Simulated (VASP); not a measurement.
# Sn2Te (P6/mmm) in VASP: single point with PBE

Aim: the single point of Sn2Te with PBE.

Program: VASP 6.6.1. These are calculated values, not measurements. Logs are shortened: lines on timing, memory, paths and dates and some standing lists are left out, and cuts for length are marked.

**1. The cell of the first run**

Symmetry: P6/mmm, No. 191, hexagonal system. The conventional cell has a = 5.098 Å, b = 5.098 Å, c = 4.033 Å, α = 90.00°, β = 90.00°, γ = 120.00°. Within 4.1 Å of Sn (site symmetry -6m2) lie 5 Sn at 2.94 to 4.03 Å and 6 Te at 3.57 Å. Within 4.7 Å of Te (site symmetry 6/mmm) lie 12 Sn at 3.57 Å and 2 Te at 4.03 Å.

**2. Single point, PBE**

The input, INCAR:

```
ALGO = Normal ; EDIFF = 1E-6
ENCUT = 500 ; GGA = PE
GGA_COMPAT = False ; ISIF = 2
ISMEAR = 0 ; LASPH = True
LCHARG = False ; LREAL = False
LWAVE = False ; NBANDS = 24
NELM = 120 ; PREC = Accurate
SIGMA = 0.1
```

The input, KPOINTS:

```
k-points
0
Gamma
  6 6 4
```

The input, POSCAR:

```
Sn2Te
1.0
    5.0983875534      0.0000000000      0.0000000000
   -2.5491937767      4.4153331395      0.0000000000
    0.0000000000      0.0000000000      4.0334893404
Sn Te
2 1
Direct
    0.3333333333      0.6666666667      0.5000000000
    0.6666666667      0.3333333333      0.5000000000
    0.0000000000      0.0000000000      0.0000000000
```

Potentials or basis: VASP PAW PBE potentials, release 64 (Sn_d, Te).

Run with:

```sh
$ cat potpaw_PBE.64/Sn_d/POTCAR potpaw_PBE.64/Te/POTCAR > POTCAR
$ mpirun -np 1 vasp_std > vasp.out
```

OUTCAR:

```text
EDIFF = 1E-6
   ENCUT = 500
   GGA = PE
   ISIF = 2
   ISMEAR = 0
   LASPH = True
   LREAL = False
   NELM = 120
   PREC = Accurate

 ion  position               nearest neighbor table
   1  0.333  0.667  0.500-   2 2.94   2 2.94   2 2.94   3 3.57   3 3.57   3 3.57   3 3.57   3 3.57
                             3 3.57
   2  0.667  0.333  0.500-   1 2.94   1 2.94   1 2.94   3 3.57   3 3.57   3 3.57   3 3.57   3 3.57
                             3 3.57
   3  0.000  0.000  0.000-   1 3.57   2 3.57   1 3.57   2 3.57   1 3.57   1 3.57   2 3.57   2 3.57
                             2 3.57   2 3.57   1 3.57   1 3.57

  LATTYP: Found a hexagonal cell.
 ALAT       =     5.0983875534
 C/A-ratio  =     0.7911303914

  Lattice vectors:

 A1 = (   5.0983875534,   0.0000000000,   0.0000000000)
 A2 = (  -2.5491937767,   4.4153331395,   0.0000000000)
 A3 = (   0.0000000000,   0.0000000000,   4.0334893404)

Analysis of symmetry for initial positions (statically):
=====================================================================
 Subroutine PRICEL returns:
 Original cell was already a primitive cell.

 Routine SETGRP: Setting up the symmetry group for a
 hexagonal supercell.

 Subroutine GETGRP returns: Found 24 space group operations
 (whereof 24 operations were pure point group operations)
 out of a pool of 24 trial point group operations.

The static configuration has the point symmetry D_6h.

Analysis of symmetry for dynamics (positions and initial velocities):
=====================================================================
 Subroutine PRICEL returns:
 Original cell was already a primitive cell.

 Routine SETGRP: Setting up the symmetry group for a
 hexagonal supercell.

 Subroutine GETGRP returns: Found 24 space group operations
 (whereof 24 operations were pure point group operations)
 out of a pool of 24 trial point group operations.

The dynamic configuration has the point symmetry D_6h.

 Subroutine INISYM returns: Found 24 space group operations
 (whereof 24 operations are pure point group operations),
 and found     1 'primitive' translations

----------------------------------------------------------------------------------------

                                     Primitive cell

  volume of cell :      90.7982

  direct lattice vectors                    reciprocal lattice vectors
     5.098387553  0.000000000  0.000000000     0.196140444  0.113241738  0.000000000
    -2.549193777  4.415333140  0.000000000     0.000000000  0.226483477  0.000000000
     0.000000000  0.000000000  4.033489340     0.000000000  0.000000000  0.247924295

  length of vectors
     5.098387553  5.098387553  4.033489340     0.226483477  0.226483477  0.247924295

  position of ions in fractional coordinates (direct lattice)
     0.333333333  0.666666667  0.500000000
     0.666666667  0.333333333  0.500000000
     0.000000000  0.000000000  0.000000000

  ion indices of the primitive-cell ions
   primitive index   ion index
                 1           1
                 2           2
                 3           3

----------------------------------------------------------------------------------------

 KPOINTS: k-points

Automatic generation of k-mesh.
 Grid dimensions read from file:
 generate k-points for:    6    6    4

 Generating k-lattice:

  Cartesian coordinates                     Fractional coordinates (reciprocal lattice)
     0.032690074  0.018873623  0.000000000     0.166666667 -0.000000000  0.000000000
     0.000000000  0.037747246  0.000000000     0.000000000  0.166666667  0.000000000
     0.000000000  0.000000000  0.061981074     0.000000000  0.000000000  0.250000000

  Length of vectors
     0.037747246  0.037747246  0.061981074

  Shift w.r.t. Gamma in fractional coordinates (k-lattice)
     0.000000000  0.000000000  0.000000000

 Subroutine IBZKPT returns following result:
 ===========================================

 Found     21 irreducible k-points:

 Following reciprocal coordinates:
            Coordinates               Weight
  0.000000  0.000000  0.000000      1.000000
  0.166667  0.000000  0.000000      6.000000
  0.333333  0.000000  0.000000      6.000000
  0.500000  0.000000  0.000000      3.000000
  0.166667  0.166667  0.000000      6.000000
  0.333333  0.166667  0.000000     12.000000
[... 13 lines left out ...]
  0.333333  0.166667  0.500000     12.000000
  0.333333  0.333333  0.500000      2.000000
   k-points           NKPTS =     21   k-points in BZ     NKDIM =     21   number of bands    NBANDS=     24
   number of dos      NEDOS =    301   number of ions     NIONS =      3
   total plane-waves  NPLWV =  48000
   dimension x,y,z NGX =    40 NGY =   40 NGZ =   30
   dimension x,y,z NGXF=    80 NGYF=   80 NGZF=   60
   ions per type =               2   1
   NGX,Y,Z   is equivalent  to a cutoff of  13.04, 13.04, 12.36 a.u.
   NGXF,Y,Z  is equivalent  to a cutoff of  26.09, 26.09, 24.73 a.u.
 SYSTEM =  unknown system
   PREC   = accura    normal or accurate (medium, high low for compatibility)
   ISTART =      0    job   : 0-new  1-cont  2-samecut
   ICHARG =      2    charge: 1-file 2-atom 10-const
   ISPIN  =      1    spin polarized calculation?
   LNONCOLLINEAR =      F non collinear calculations
   LSORBIT =      F    spin-orbit coupling
   LASPH  =      T    aspherical Exc in radial PAW
   ENCUT  =  500.0 eV  36.75 Ry    6.06 a.u.   9.30  9.30  7.35*2*pi/ulx,y,z
   NELM   =    120;   NELMIN=  2; NELMDL= -5     # of ELM steps
   EDIFF  = 0.1E-05   stopping-criterion for ELM
   LREAL  =      F    real-space projection
   EDIFFG = 0.1E-04   stopping-criterion for IOM
   NSW    =      0    number of steps for IOM
   IBRION =     -1    ionic relax: 0-MD 1-quasi-New 2-CG
   NFREE  =      0    steps in history (QN), initial steepest desc. (CG)
   ISIF   =      2    stress and relaxation
   ISYM   =      2    0-nonsym 1-usesym 2-fastsym
   POTIM  = 0.5000    time-step for ionic-motion
   TEBEG  =    0.0;   TEEND  =   0.0 temperature during run
   PSTRESS=    0.0 pullay stress
   NELECT =      34.0000    total number of electrons
   NUPDOWN=      -1.0000    fix difference up-down
   EMIN   =  10.00;   EMAX   =-10.00  energy-range for DOS
   EFERMI =   0.00;   METHOD = LEGACY
   ISMEAR =     0;   SIGMA  =   0.10  broadening in eV -4-tet -1-fermi 0-gaus
   EFERMI_NEDOS =   21; number of points for ismear=-14 and -15
   IALGO  =     38    algorithm
   IMIX   =      4    mixing-type and parameters
     AMIX     =   0.40;   BMIX     =  1.00
     AMIX_MAG =   1.60;   BMIX_MAG =  1.00
  volume/ion in A,a.u.               =      30.27       204.25
  Fermi-wavevector in a.u.,A,eV,Ry     =   1.179982  2.229843 18.944175  1.392358
  Thomas-Fermi vector in A             =   2.316283
   LORBIT       =      0    0 simple, 1 ext, 2 COOP (PROOUT), +10 PAW based schemes
   GGA     = PE    functional components
   LHFCALC =     F    Hartree Fock is set to
   AEXX    =    0.0000 exact exchange contribution
   IVDW    =     0    specifies the selected vdW correction
   LEPSILON=     F    determine dielectric tensor
   LRPA    =     F    only Hartree local field effects (RPA)
 non-spin polarized calculation
 Gauss-broadening in eV      SIGMA  =   0.10
  energy-cutoff  :      500.00
  volume of cell :       90.80
 maximum number of plane-waves:      2354
 NGX is ok and might be reduce to    40

 number of electron      34.0000019 magnetization

 Free energy of the ion-electron system (eV)
  ---------------------------------------------------
  ext. energy  EPLUGINS =         0.00000000
  ---------------------------------------------------
  free energy    TOTEN  =       -10.52984555 eV

  energy without entropy =      -10.52288921  energy(sigma->0) =      -10.52636738

 E-fermi :   6.9146     XC(G=0):  -9.7685

 val. band max:        6.8554919795   @ k =   0.1667   0.0000   0.0000
 cond. band min:       6.9737322383   @ k =   0.1667   0.0000   0.5000
 fundamental gap:      0.1182402588
 Fermi energy:         6.9146041596

 k-point     1 :       0.0000    0.0000    0.0000
  band No.  band energies     occupation
      1     -14.8813      2.00000
      2     -14.7866      2.00000
      3     -14.7866      2.00000
      4     -14.7685      2.00000
      5     -14.7685      2.00000
      6     -14.6851      2.00000
[... 16 lines left out ...]
     23      12.2916      0.00000
     24      15.5053      0.00000

 k-point     2 :       0.1667    0.0000    0.0000
  band No.  band energies     occupation
      1     -14.8791      2.00000
      2     -14.7985      2.00000
      3     -14.7954      2.00000
      4     -14.7891      2.00000
      5     -14.7814      2.00000
      6     -14.6826      2.00000
[... 16 lines left out ...]
     23      12.0059      0.00000
     24      15.0559      0.00000

 k-point     3 :       0.3333    0.0000    0.0000
  band No.  band energies     occupation
      1     -14.8758      2.00000
      2     -14.8373      2.00000
      3     -14.8331      2.00000
      4     -14.7938      2.00000
      5     -14.7690      2.00000
      6     -14.6962      2.00000
[... 16 lines left out ...]
     23      11.9991      0.00000
     24      14.0783      0.00000

 k-point     4 :       0.5000    0.0000    0.0000
  band No.  band energies     occupation
      1     -14.8758      2.00000
      2     -14.8507      2.00000
      3     -14.8482      2.00000
      4     -14.7960      2.00000
      5     -14.7607      2.00000
      6     -14.7049      2.00000
[... 16 lines left out ...]
     23      12.2100      0.00000
     24      14.0450      0.00000

 k-point     5 :       0.1667    0.1667    0.0000
  band No.  band energies     occupation
      1     -14.8771      2.00000
      2     -14.8302      2.00000
      3     -14.8240      2.00000
      4     -14.7936      2.00000
      5     -14.7710      2.00000
      6     -14.6937      2.00000
[... 370 lines left out ...]
 k-point    19 :       0.1667    0.1667    0.5000
  band No.  band energies     occupation
      1     -14.8620      2.00000
      2     -14.8251      2.00000
      3     -14.8178      2.00000
      4     -14.8032      2.00000
      5     -14.7795      2.00000
      6     -14.7000      2.00000
[... 16 lines left out ...]
     23      12.4596      0.00000
     24      14.2143      0.00000

 k-point    20 :       0.3333    0.1667    0.5000
  band No.  band energies     occupation
      1     -14.8772      2.00000
      2     -14.8383      2.00000
      3     -14.8330      2.00000
      4     -14.8088      2.00000
      5     -14.7638      2.00000
      6     -14.7165      2.00000
[... 16 lines left out ...]
     23      13.5088      0.00000
     24      15.3562      0.00000

 k-point    21 :       0.3333    0.3333    0.5000
  band No.  band energies     occupation
      1     -14.8888      2.00000
      2     -14.8361      2.00000
      3     -14.8361      2.00000
      4     -14.8125      2.00000
      5     -14.7400      2.00000
      6     -14.7400      2.00000
[... 16 lines left out ...]
     23      15.2006      0.00000
     24      16.9244      0.00000

------------------------ aborting loop because EDIFF is reached ----------------------------------------

  FORCE on cell =-STRESS in cart. coord.  units (eV):
  Direction    XX          YY          ZZ          XY          YZ          ZX
  --------------------------------------------------------------------------------------
  -------------------------------------------------------------------------------------
  Total        0.0681829      0.0681829     -0.0260155      0.0000000     -0.0000000     -0.0000000
  in kB        1.2031188      1.2031188     -0.4590563      0.0000000     -0.0000000     -0.0000000
  external PRESSURE =       0.6490604 kB  Pullay stress =       0.0000000 kB

 VOLUME and BASIS-vectors are now :
 -----------------------------------------------------------------------------
  energy-cutoff  :      500.00
  volume of cell :       90.80
      direct lattice vectors                 reciprocal lattice vectors
     5.098387553  0.000000000  0.000000000     0.196140444  0.113241738  0.000000000
    -2.549193777  4.415333140  0.000000000     0.000000000  0.226483477  0.000000000
     0.000000000  0.000000000  4.033489340     0.000000000  0.000000000  0.247924295

 POSITION                                       TOTAL-FORCE (eV/Angst)
 -----------------------------------------------------------------------------------
     -0.00000      2.94356      2.01674        -0.000000      0.000000      0.000000
      2.54919      1.47178      2.01674         0.000000     -0.000000      0.000000
      0.00000      0.00000      0.00000         0.000000      0.000000      0.000000
 -----------------------------------------------------------------------------------
    total drift:                               -0.000000      0.000000      0.000000

  FREE ENERGIE OF THE ION-ELECTRON SYSTEM (eV)
  ---------------------------------------------------
  free  energy   TOTEN  =       -10.5298455544 eV

  energy  without entropy=      -10.5228892130  energy(sigma->0) =      -10.52636738
```

Run time: 36 s. Hardware: 1 thread of Intel Xeon 8481C, shared host; peak memory 0.22 GiB.

Results:

```
Free energy            : -10.5298 eV
Pressure               : 0.1 GPa
Band gap on the k mesh : zero (bands 17 and 18 overlap by 2.61 eV)
```

Levels at points of the mesh, in eV from the Fermi level:
```tsv
k point	band 14	band 15	band 16	band 17	band 18	band 19	band 20	band 21
(0.00, 0.00, 0.00)	-2.62	-2.62	-1.90	-1.90	-1.81	2.98	3.18	5.13
(0.50, 0.00, 0.00)	-4.23	-0.69	-0.40	0.72	1.20	1.23	3.29	4.47
(0.00, 0.00, 0.50)	-1.90	-1.53	-1.53	-1.48	-1.14	-1.14	1.39	1.63
(0.50, 0.00, 0.50)	-4.29	-2.94	-2.26	-1.89	-0.83	2.86	3.28	5.56
```

Caveat: the k points lie up to 0.39 Å⁻¹ apart, too coarse for converged energies and pressures of a metal; spin-orbit coupling is left out, which moves the levels of the heavy elements.

The gap in the log of VASP goes by the Fermi energy; the results here count the filled bands.